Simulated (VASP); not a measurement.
## TiGe4Pd2: single point with PBE

TiGe4Pd2:

```
Ti Ge Pd
1.0
     7.24766    0.00000    0.00000
    -3.62383    6.27666    0.00000
     0.00000    0.00000    4.96816
Ti Ge Pd
1 4 2
Direct
  0.00000 0.00000 0.50000
  0.34484 0.00000 0.50000
  0.00000 0.34484 0.50000
  0.65516 0.65516 0.50000
  0.00000 0.00000 0.00000
  0.33333 0.66667 0.50000
  0.66667 0.33333 0.50000
```

The cell was generated, and may not be a known phase.

* Program: VASP 6.6.1
* Task: single point
* Functional: PBE
* Potentials or basis: VASP PAW PBE potentials, release 64 (Ti_sv, Ge_d, Pd)
* Cutoff: 500 eV
* k mesh: 3 × 3 × 4
* Occupations: gaussian, width 0.2 eV
* Spin: no spin polarisation
* Dipole correction: no
* Further INCAR settings: ALGO = Normal; EDIFF = 1e-06; NBANDS = 53

The pressure is -0.1 GPa, the largest force is 0.010 eV/Å and the band gap on the k mesh is zero (bands 44 and 45 overlap by 1.10 eV).

Forces on the atoms (eV/Å):
```
Ti   0.000  0.000  0.000
Ge  -0.010  0.000  0.000
Ge   0.005 -0.008  0.000
Ge   0.005  0.008  0.000
Ge   0.000  0.000  0.000
Pd   0.000  0.000  0.000
Pd   0.000  0.000  0.000
```

Levels at points of the mesh, in eV from the Fermi level:
```tsv
k point	band 40	band 41	band 42	band 43	band 44	band 45	band 46	band 47
(0.00, 0.00, 0.00)	-1.69	-1.37	-1.32	-1.09	0.32	0.32	0.65	0.65
(0.00, 0.00, 0.50)	-1.20	-1.20	-1.20	-1.20	-1.01	-0.78	-0.59	0.72
```

Wall time 3.8 min on 1 thread of Intel Xeon 8481C, with other jobs on the host, peak memory 0.36 GiB.
